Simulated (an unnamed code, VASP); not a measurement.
**Hf4CuSn4 in VASP and in the unnamed code**

```
CELL_PARAMETERS angstrom
0.00000 4.04464 0.00000
5.22838 -2.02232 0.00000
-2.04962 2.02232 -8.77549
ATOMIC_POSITIONS crystal
Hf 0.10824 0.83548 0.61900
Hf 0.89176 0.16452 0.38100
Hf 0.75394 0.34985 0.84197
Hf 0.24606 0.65015 0.15803
Cu 0.00000 0.00000 0.00000
Sn 0.38400 0.38150 0.61350
Sn 0.61600 0.61850 0.38650
Sn 0.46220 0.77470 0.85030
Sn 0.53780 0.22530 0.14970
```

Alike in both runs: task single point; functional r2SCAN; k mesh 5 × 5 × 5; occupations gaussian, width 0.1239 eV; no spin polarisation.

```csv
,VASP,unnamed code
version,VASP 6.6.1,unnamed code
potentials or method,"VASP PAW PBE potentials, release 64 (Hf_pv, Cu, Sn_d), cutoff 660 eV",PAW plane waves
valence electrons in the cell,107,179
```

```tsv
	VASP	unnamed code	unnamed code less VASP
pressure (GPa)	3.9	4.1	+0.25
traceless stress, the component that is largest in VASP (GPa)	4.44	4.37	-0.069
rms of the force components (eV/Å)	0.939	0.928	-0.0107
```

VASP's potentials were made for PBE, not for r2SCAN. Atom by atom the forces differ by 0.015 eV/Å (rms over components). With one functional, cell and mesh, what is left measures potentials, basis and numerics. VASP's potentials hold 107 valence electrons a cell and the unnamed code's 179, so a difference there can come from the potentials and not from the codes.

Spin-orbit coupling is off throughout.
